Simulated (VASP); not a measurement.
# WC4 (P-6m2) in VASP: further runs

Runs on WC4. Level: PBE. Tasks: relaxation of cell and atoms, single point.

Program: VASP 6.6.1. These are calculated values, not measurements. Logs are shortened: lines on timing, memory, paths and dates and some standing lists are left out, and cuts for length are marked.

### Step 1. The cell of the first run

The structure is hexagonal, space group P-6m2 (No. 187). The conventional cell has a = 2.978 Å, b = 2.978 Å, c = 6.656 Å, α = 90.00°, β = 90.00°, γ = 120.00°. Within 3.0 Å of W (site symmetry -6m2) lie 6 C at 2.20 Å and 6 W at 2.98 Å. C (site symmetry 3m) has 2 C at 1.28 to 1.32 Å within 1.7 Å. C (site symmetry 3m) has 1 C at 1.32 Å within 1.8 Å.

The cell was generated, and may not be a known phase.

### Step 2. Relaxation of cell and atoms, PBE

INCAR reads:

```
ALGO = Normal
EDIFF = 1E-6
EDIFFG = -0.01
ENCUT = 600
GGA = PE
IBRION = 2
ISIF = 3
ISMEAR = 0
LASPH = True
LCHARG = False
LREAL = False
LWAVE = False
NELM = 80
NSW = 100
PREC = Accurate
SIGMA = 0.1
```

KPOINTS reads:

```
k-points
0
Gamma
  12 12 6
```

POSCAR reads:

```
WC4
1.0
    2.9778794599      0.0000000000      0.0000000000
   -1.4889397299      2.5789192616      0.0000000000
    0.0000000000      0.0000000000      6.6557276159
W C
1 4
Direct
    0.3333333333      0.6666666667      0.5000000000
    0.0000000000      0.0000000000      0.0958376115
    0.0000000000      0.0000000000      0.9041623885
    0.0000000000      0.0000000000      0.2943232024
    0.0000000000      0.0000000000      0.7056767976
```

Potentials or basis: VASP PAW PBE potentials, release 64 (W_sv, C).

On the command line:

```
> cat potpaw_PBE.64/W_sv/POTCAR potpaw_PBE.64/C/POTCAR > POTCAR
> mpirun -np 1 vasp_std > vasp.out
```

OUTCAR:

```text
EDIFF = 1E-6
   EDIFFG = -0.01
   ENCUT = 600
   GGA = PE
   IBRION = 2
   ISIF = 3
   ISMEAR = 0
   LASPH = True
   LREAL = False
   NELM = 80
   NSW = 100
   PREC = Accurate

 ion  position               nearest neighbor table
   1  0.333  0.667  0.500-   4 2.20   5 2.20   4 2.20   5 2.20   4 2.20   5 2.20
   2  0.000  0.000  0.096-   3 1.28   4 1.32
   3  0.000  0.000  0.904-   2 1.28   5 1.32
   4  0.000  0.000  0.294-   2 1.32   1 2.20   1 2.20   1 2.20
   5  0.000  0.000  0.706-   3 1.32   1 2.20   1 2.20   1 2.20

  LATTYP: Found a hexagonal cell.
 ALAT       =     2.9778794599
 C/A-ratio  =     2.2350560879

  Lattice vectors:

 A1 = (   2.9778794599,   0.0000000000,   0.0000000000)
 A2 = (  -1.4889397299,   2.5789192616,   0.0000000000)
 A3 = (   0.0000000000,   0.0000000000,   6.6557276159)

Analysis of symmetry for initial positions (statically):
=====================================================================
 Subroutine PRICEL returns:
 Original cell was already a primitive cell.

 Routine SETGRP: Setting up the symmetry group for a
 hexagonal supercell.

 Subroutine GETGRP returns: Found 12 space group operations
 (whereof 12 operations were pure point group operations)
 out of a pool of 24 trial point group operations.

The static configuration has the point symmetry D_3h.

Analysis of symmetry for dynamics (positions and initial velocities):
=====================================================================
 Subroutine PRICEL returns:
 Original cell was already a primitive cell.

 Routine SETGRP: Setting up the symmetry group for a
 hexagonal supercell.

 Subroutine GETGRP returns: Found 12 space group operations
 (whereof 12 operations were pure point group operations)
 out of a pool of 24 trial point group operations.

The dynamic configuration has the point symmetry D_3h.

 Subroutine INISYM returns: Found 12 space group operations
 (whereof 12 operations are pure point group operations),
 and found     1 'primitive' translations

----------------------------------------------------------------------------------------

                                     Primitive cell

  volume of cell :      51.1141

  direct lattice vectors                    reciprocal lattice vectors
     2.977879460  0.000000000  0.000000000     0.335809429  0.193879664  0.000000000
    -1.488939730  2.578919262  0.000000000     0.000000000  0.387759328  0.000000000
     0.000000000  0.000000000  6.655727616     0.000000000  0.000000000  0.150246533

  length of vectors
     2.977879460  2.977879460  6.655727616     0.387759328  0.387759328  0.150246533

  position of ions in fractional coordinates (direct lattice)
     0.333333333  0.666666667  0.500000000
     0.000000000  0.000000000  0.095837612
     0.000000000  0.000000000  0.904162388
     0.000000000  0.000000000  0.294323202
     0.000000000  0.000000000  0.705676798

  ion indices of the primitive-cell ions
   primitive index   ion index
                 1           1
                 2           2
                 3           3
                 4           4
                 5           5

----------------------------------------------------------------------------------------

 KPOINTS: k-points

Automatic generation of k-mesh.
 Grid dimensions read from file:
 generate k-points for:   12   12    6

 Generating k-lattice:

  Cartesian coordinates                     Fractional coordinates (reciprocal lattice)
     0.027984119  0.016156639  0.000000000     0.083333333  0.000000000  0.000000000
     0.000000000  0.032313277  0.000000000     0.000000000  0.083333333  0.000000000
     0.000000000  0.000000000  0.025041089     0.000000000  0.000000000  0.166666667

  Length of vectors
     0.032313277  0.032313277  0.025041089

  Shift w.r.t. Gamma in fractional coordinates (k-lattice)
     0.000000000  0.000000000  0.000000000

 Subroutine IBZKPT returns following result:
 ===========================================

 Found     76 irreducible k-points:

 Following reciprocal coordinates:
            Coordinates               Weight
  0.000000  0.000000  0.000000      1.000000
  0.083333 -0.000000  0.000000      6.000000
  0.166667 -0.000000  0.000000      6.000000
  0.250000  0.000000  0.000000      6.000000
  0.333333 -0.000000  0.000000      6.000000
  0.416667 -0.000000  0.000000      6.000000
[... 16 lines left out ...]
  0.250000  0.000000  0.166667     12.000000
  0.333333 -0.000000  0.166667     12.000000
 [... further k-points ...]
   k-points           NKPTS =     76   k-points in BZ     NKDIM =     76   number of bands    NBANDS=     19
   number of dos      NEDOS =    301   number of ions     NIONS =      5
   total plane-waves  NPLWV =  31104
   dimension x,y,z NGX =    24 NGY =   24 NGZ =   54
   dimension x,y,z NGXF=    48 NGYF=   48 NGZF=  108
   ions per type =               1   4
   NGX,Y,Z   is equivalent  to a cutoff of  13.40, 13.40, 13.49 a.u.
   NGXF,Y,Z  is equivalent  to a cutoff of  26.80, 26.80, 26.98 a.u.
 SYSTEM =  unknown system
   PREC   = accura    normal or accurate (medium, high low for compatibility)
   ISTART =      0    job   : 0-new  1-cont  2-samecut
   ICHARG =      2    charge: 1-file 2-atom 10-const
   ISPIN  =      1    spin polarized calculation?
   LNONCOLLINEAR =      F non collinear calculations
   LSORBIT =      F    spin-orbit coupling
   LASPH  =      T    aspherical Exc in radial PAW
   ENCUT  =  600.0 eV  44.10 Ry    6.64 a.u.   5.95  5.95 13.29*2*pi/ulx,y,z
   NELM   =     80;   NELMIN=  2; NELMDL= -5     # of ELM steps
   EDIFF  = 0.1E-05   stopping-criterion for ELM
   LREAL  =      F    real-space projection
   EDIFFG = -.1E-01   stopping-criterion for IOM
   NSW    =    100    number of steps for IOM
   IBRION =      2    ionic relax: 0-MD 1-quasi-New 2-CG
   NFREE  =      1    steps in history (QN), initial steepest desc. (CG)
   ISIF   =      3    stress and relaxation
   ISYM   =      2    0-nonsym 1-usesym 2-fastsym
   POTIM  = 0.5000    time-step for ionic-motion
   TEBEG  =    0.0;   TEEND  =   0.0 temperature during run
   PSTRESS=    0.0 pullay stress
   NELECT =      30.0000    total number of electrons
   NUPDOWN=      -1.0000    fix difference up-down
   EMIN   =  10.00;   EMAX   =-10.00  energy-range for DOS
   EFERMI =   0.00;   METHOD = LEGACY
   ISMEAR =     0;   SIGMA  =   0.10  broadening in eV -4-tet -1-fermi 0-gaus
   EFERMI_NEDOS =   21; number of points for ismear=-14 and -15
   IALGO  =     38    algorithm
   IMIX   =      4    mixing-type and parameters
     AMIX     =   0.40;   BMIX     =  1.00
     AMIX_MAG =   1.60;   BMIX_MAG =  1.00
  volume/ion in A,a.u.               =      10.22        68.99
  Fermi-wavevector in a.u.,A,eV,Ry     =   1.370677  2.590204 25.562018  1.878755
  Thomas-Fermi vector in A             =   2.496442
   LORBIT       =      0    0 simple, 1 ext, 2 COOP (PROOUT), +10 PAW based schemes
   GGA     = PE    functional components
   LHFCALC =     F    Hartree Fock is set to
   AEXX    =    0.0000 exact exchange contribution
   IVDW    =     0    specifies the selected vdW correction
   LEPSILON=     F    determine dielectric tensor
   LRPA    =     F    only Hartree local field effects (RPA)
 conjugate gradient relaxation of ions
 non-spin polarized calculation
 Gauss-broadening in eV      SIGMA  =   0.10
  energy-cutoff  :      600.00
  volume of cell :       51.11
 maximum number of plane-waves:      1728
 NGX is ok and might be reduce to    24

--------------------------------------- Ionic step        1  -------------------------------------------

 number of electron      30.0000002 magnetization

 Free energy of the ion-electron system (eV)
  ---------------------------------------------------
  ext. energy  EPLUGINS =         0.00000000
  ---------------------------------------------------
  free energy    TOTEN  =       -46.04591416 eV

  energy without entropy =      -46.03969558  energy(sigma->0) =      -46.04280487

------------------------ aborting loop because EDIFF is reached ----------------------------------------

  FORCE on cell =-STRESS in cart. coord.  units (eV):
  Direction    XX          YY          ZZ          XY          YZ          ZX
  --------------------------------------------------------------------------------------
  -------------------------------------------------------------------------------------
  Total       -0.0037696     -0.0037696     -0.1515789     -0.0000000     -0.0000000      0.0000000
  in kB       -0.1181586     -0.1181586     -4.7512604     -0.0000000     -0.0000000      0.0000000
  external PRESSURE =      -1.6625259 kB  Pullay stress =       0.0000000 kB
[... 180 lines left out ...]
  energy  without entropy=      -46.0404975566  energy(sigma->0) =      -46.04349318

--------------------------------------- Ionic step        6  -------------------------------------------

 number of electron      30.0000002 magnetization

 Free energy of the ion-electron system (eV)
  ---------------------------------------------------
  ext. energy  EPLUGINS =         0.00000000
  ---------------------------------------------------
  free energy    TOTEN  =       -46.04656332 eV

  energy without entropy =      -46.04056129  energy(sigma->0) =      -46.04356230

 E-fermi :   6.0906     XC(G=0): -11.6572

 val. band max:        6.0665558998   @ k =   0.3333   0.2500   0.3333
 cond. band min:       6.0949588609   @ k =   0.2500   0.0000   0.3333
 fundamental gap:      0.0284029611
 Fermi energy:         6.0905851321

 k-point     1 :       0.0000    0.0000    0.0000
  band No.  band energies     occupation
      1     -67.7501      2.00000
      2     -31.9153      2.00000
      3     -31.7389      2.00000
      4     -31.7389      2.00000
      5     -10.5112      2.00000
      6      -8.1341      2.00000
[... 11 lines left out ...]
     18       9.3378      0.00000
     19      11.9400      0.00000
[... 489 lines left out ...]
      3     -31.8505      2.00000
      4     -31.8317      2.00000
      5      -9.4852      2.00000
      6      -7.5469      2.00000
[... 11 lines left out ...]
     18       9.5244      0.00000
     19      11.1769      0.00000

 [... further k-points ...]
[... 5 lines left out ...]
  --------------------------------------------------------------------------------------
  -------------------------------------------------------------------------------------
  Total       -0.0131642     -0.0131642      0.0350453     -0.0000000     -0.0000000      0.0000000
  in kB       -0.4128008     -0.4128008      1.0989441     -0.0000000     -0.0000000      0.0000000
  external PRESSURE =       0.0911142 kB  Pullay stress =       0.0000000 kB
[... 20 lines left out ...]
  FREE ENERGIE OF THE ION-ELECTRON SYSTEM (eV)
  ---------------------------------------------------
  free  energy   TOTEN  =       -46.0465633158 eV

  energy  without entropy=      -46.0405612916  energy(sigma->0) =      -46.04356230

 reached required accuracy - stopping structural energy minimisation
```

Run time: 2.2 min. Hardware: 1 thread of AMD EPYC 9R45 (Zen 5), shared host; peak memory 0.21 GiB.

What came out:

- Free energy: -46.0466 eV
- Relaxed volume: 10.22 Å³/atom
- Relaxed cell: a = 2.978 Å, b = 2.978 Å, c = 6.654 Å, α = 90.00°, β = 90.00°, γ = 120.00°
- Space group after relaxing (to 0.1 Å): P-6m2 (No. 187)
- Energy gained by relaxing: 0.1 meV/atom
- Ionic steps: 6
- Pressure after relaxing: 0.0 GPa
- Largest force after relaxing: 0.005 eV/Å
- Band gap on the k mesh: zero (bands 15 and 16 overlap by 1.53 eV)

Forces on the atoms (eV/Å):
```
W    0.000  0.000  0.000
C    0.000  0.000 -0.005
C    0.000  0.000  0.005
C    0.000  0.000 -0.003
C    0.000  0.000  0.003
```

Step by step:
| step | energy change (eV) | largest force (eV/Å) | pressure (GPa) | volume (Å³) |
| --- | --- | --- | --- | --- |
| 1 | 0.0000 | 0.2876 | -0.17 | 51.11 |
| 2 | 0.0311 | 2.1313 | 0.77 | 51.04 |
| 3 | -0.0006 | 0.0238 | -0.09 | 51.10 |
| 4 | -0.0006 | 0.0213 | -0.09 | 51.10 |
| 5 | -0.0006 | 0.0421 | 0.25 | 51.07 |
| 6 | -0.0006 | 0.0053 | 0.01 | 51.09 |

Final structure:
```
W C
1.0
     2.97775    0.00000    0.00000
    -1.48887    2.57880    0.00000
     0.00000    0.00000    6.65363
W C
1 4
Direct
  0.33333 0.66667 0.50000
  0.00000 0.00000 0.09608
  0.00000 0.00000 0.90392
  0.00000 0.00000 0.29415
  0.00000 0.00000 0.70585
```

Levels at points of the mesh, in eV from the Fermi level:
| k point | band 11 | band 12 | band 13 | band 14 | band 15 | band 16 | band 17 | band 18 | band 19 |
| --- | --- | --- | --- | --- | --- | --- | --- | --- | --- |
| (0.00, 0.00, 0.00) | -3.22 | -1.19 | -1.19 | -0.78 | -0.78 | -0.70 | 3.25 | 3.25 | 5.85 |
| (0.50, 0.00, 0.00) | -3.93 | -3.26 | -2.97 | -2.61 | -0.65 | 2.01 | 3.80 | 3.91 | 4.50 |
| (0.00, 0.00, 0.50) | -2.66 | -2.63 | -2.63 | -0.91 | 0.83 | 0.83 | 2.42 | 2.42 | 5.51 |
| (0.50, 0.00, 0.50) | -5.40 | -3.94 | -1.30 | -1.08 | -0.60 | -0.42 | 3.04 | 3.98 | 5.71 |

Caveat: spin-orbit coupling is left out, which moves the levels of the heavy elements.

### Step 3. Single point, PBE

This run uses another cell than the first one, of 12.99 Å³/atom.

INCAR reads:

```
SYSTEM = WC4
ALGO = Normal
EDIFF = 1E-6
ENCUT = 1300
GGA = PE
GGA_COMPAT = .False.
ISIF = 2
ISMEAR = 0
LASPH = .True.
LCHARG = .False.
LREAL = .False.
LWAVE = .False.
NBANDS = 23
NELM = 120
PREC = Accurate
SIGMA = 0.2
```

KPOINTS reads:

```
k-points
0
Gamma
  4 4 4
  0 0 0
```

POSCAR reads:

```
WC4
1.0
    4.3047515909     -0.0000000026      0.0000000000
   -2.1523757932      3.7280242361      0.0000000000
    0.0000000000      0.0000000000      4.0482968737
W C
1 4
Direct
    0.3333333300      0.6666666700      0.5000000000
    0.7773598334      0.2226401666      0.5000000000
    0.7773598334      0.5547196768      0.5000000000
    0.4452803232      0.2226401666      0.5000000000
    0.3333333300      0.6666666700      0.0000000000
```

Potentials or basis: VASP PAW PBE potentials, release 64 (W_sv, C_h).

On the command line:

```
> cat potpaw_PBE.64/W_sv/POTCAR potpaw_PBE.64/C_h/POTCAR > POTCAR
> mpirun -np 1 vasp_std > vasp.out
```

OUTCAR:

```text
SYSTEM = WC4
   EDIFF = 1E-6
   ENCUT = 1300
   GGA = PE
   ISIF = 2
   ISMEAR = 0
   LASPH = .True.
   LREAL = .False.
   NELM = 120
   PREC = Accurate

 ion  position               nearest neighbor table
   1  0.333  0.667  0.500-   5 2.02   5 2.02   3 2.19   3 2.19   2 2.19   4 2.19   2 2.19   4 2.19

   2  0.777  0.223  0.500-   4 1.43   3 1.43   1 2.19   1 2.19
   3  0.777  0.555  0.500-   4 1.43   2 1.43   1 2.19   1 2.19
   4  0.445  0.223  0.500-   2 1.43   3 1.43   1 2.19   1 2.19
   5  0.333  0.667  0.000-   1 2.02   1 2.02
[... 502 lines left out ...]
  --------------------------------------------------------------------------------------
  -------------------------------------------------------------------------------------
  Total        0.0070660      0.0070660      0.2998108     -0.0000000      0.0000000      0.0000000
  in kB        0.1742541      0.1742541      7.3936473     -0.0000000      0.0000000      0.0000000
  external PRESSURE =       2.5807185 kB  Pullay stress =       0.0000000 kB

 VOLUME and BASIS-vectors are now :
 -----------------------------------------------------------------------------
  energy-cutoff  :     1300.00
  volume of cell :       64.97
      direct lattice vectors                 reciprocal lattice vectors
     4.304751591 -0.000000003  0.000000000     0.232301442  0.134119300  0.000000000
    -2.152375793  3.728024236  0.000000000     0.000000000  0.268238600  0.000000000
     0.000000000  0.000000000  4.048296874     0.000000000  0.000000000  0.247017457

 POSITION                                       TOTAL-FORCE (eV/Angst)
 -----------------------------------------------------------------------------------
     -0.00000      2.48535      2.02415         0.000000     -0.000000      0.000000
      2.86714      0.83001      2.02415        -0.005245      0.003028     -0.000000
      2.15238      2.06801      2.02415        -0.000000     -0.006056      0.000000
      1.43762      0.83001      2.02415         0.005245      0.003028     -0.000000
     -0.00000      2.48535      0.00000        -0.000000     -0.000000      0.000000
 -----------------------------------------------------------------------------------
    total drift:                                0.000053     -0.000031     -0.000000

  FREE ENERGIE OF THE ION-ELECTRON SYSTEM (eV)
  ---------------------------------------------------
  free  energy   TOTEN  =       -41.8415995580 eV

  energy  without entropy=      -41.7972703338  energy(sigma->0) =      -41.81943495
```

OSZICAR:

```text
N       E                     dE             d eps       ncg     rms          rms(c)
DAV:   1     0.352725087559E+03    0.35273E+03   -0.26098E+04   552   0.254E+03
DAV:   2    -0.180096737516E+02   -0.37073E+03   -0.35462E+03   647   0.520E+02
DAV:   3    -0.456684836996E+02   -0.27659E+02   -0.26496E+02   680   0.120E+02
DAV:   4    -0.465384970018E+02   -0.87001E+00   -0.86508E+00   703   0.222E+01
DAV:   5    -0.465569327980E+02   -0.18436E-01   -0.18429E-01   797   0.303E+00    0.334E+01
DAV:   6    -0.435794100287E+02    0.29775E+01   -0.22407E+01   749   0.308E+01    0.913E+00
DAV:   7    -0.420634381209E+02    0.15160E+01   -0.67745E+00   703   0.153E+01    0.104E+01
DAV:   8    -0.418447433711E+02    0.21869E+00   -0.53028E-01   686   0.471E+00    0.403E+00
DAV:   9    -0.418437041772E+02    0.10392E-02   -0.80185E-02   671   0.192E+00    0.444E-01
DAV:  10    -0.418414594172E+02    0.22448E-02   -0.14052E-02   684   0.736E-01    0.234E-01
DAV:  11    -0.418413574919E+02    0.10193E-03   -0.26285E-03   658   0.347E-01    0.712E-02
DAV:  12    -0.418415667314E+02   -0.20924E-03   -0.40332E-04   630   0.139E-01    0.948E-02
DAV:  13    -0.418415881383E+02   -0.21407E-04   -0.66915E-05   685   0.644E-02    0.952E-03
DAV:  14    -0.418415989858E+02   -0.10847E-04   -0.12826E-05   636   0.254E-02    0.372E-03
DAV:  15    -0.418415995580E+02   -0.57225E-06   -0.16114E-06   577   0.822E-03
   1 F= -.41841600E+02 E0= -.41819435E+02  d E =-.443292E-01
```

It took 55 s on 1 thread of AMD EPYC 9R45 (Zen 5), shared host; peak memory 0.35 GiB.

Results:

* Free energy: -41.8416 eV
* Pressure: 0.3 GPa
* Largest force: 0.006 eV/Å
* Band gap on the k mesh: zero (bands 15 and 16 overlap by 0.43 eV)

Forces in eV/Å, atoms in the order of the input:
```
W    0.000  0.000  0.000
C   -0.005  0.003  0.000
C    0.000 -0.006  0.000
C    0.005  0.003  0.000
C    0.000  0.000  0.000
```

Caveat: the k points lie up to 0.42 Å⁻¹ apart; spin-orbit coupling is left out, which moves the levels of the heavy elements.

The gap in the log of VASP goes by the Fermi energy; the results here count the filled bands.